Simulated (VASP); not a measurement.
Write the native input for VASP 6.6.1 that does the following.

```yaml
Task: single point
Functional: PBE
Potentials_or_basis: VASP PAW PBE potentials, release 64 (Sn_d, O)
Cutoff: 520 eV
k_mesh: 9 × 9 × 1
Occupations: gaussian, width 0.01 eV
Spin: non-collinear spin, zero start, spin-orbit coupling
Starting_moments: "[[0.0, 0.0, 0.0], [0.0, 0.0, 0.0], [0.0, 0.0, 0.0]] μB"
Dipole_correction: yes
Further_INCAR_settings: ALGO = Normal; EDIFF = 1e-06; NBANDS = 39
```

The structure of SnO2 lies in POSCAR:

```
SnO2
1.0
    3.0620983143      0.0000000000      0.0000000000
   -1.5310491572      2.6518549290      0.0000000000
    0.0000000000      0.0000000000     28.8864204808
Sn O
1 2
Direct
    0.3333333333      0.6666666667      0.3115650832
    0.6666666667      0.3333333333      0.3533667837
    0.6666666667      0.3333333333      0.2697633827
```

The input as run:

INCAR

```
ALGO = Normal
DIPOL = 0.5 0.5 0.312
EDIFF = 1E-6
ENCUT = 520
GGA = PE
GGA_COMPAT = F
IDIPOL = 3
ISIF = 2
ISMEAR = 0
LASPH = T
LCHARG = F
LDIPOL = T
LNONCOLLINEAR = T
LORBIT = 11
LORBMOM = T
LREAL = F
LSORBIT = T
LWAVE = F
MAGMOM = 0 0 0 0 0 0 0 0 0
NBANDS = 39
NELM = 150
PREC = Accurate
SIGMA = 0.01
```

KPOINTS

```
k-points
0
Gamma
  9 9 1
```

Potentials or basis: VASP PAW PBE potentials, release 64 (Sn_d, O).

The run is started by

```bash
$ cat potpaw_PBE.64/Sn_d/POTCAR potpaw_PBE.64/O/POTCAR > POTCAR
$ mpirun -np 1 vasp_ncl > vasp.out
```

Results of the run:

The largest force is 0.720 eV/Å, the net moment is 0.00 μB per cell and the valence electrons inside the program's atomic spheres are Sn 12.31; O 4.96.

Run time: 6.9 min on 1 thread of Intel(R) Xeon(R) 6975P-C (Granite Rapids) (shared host), peak memory 1 GiB.
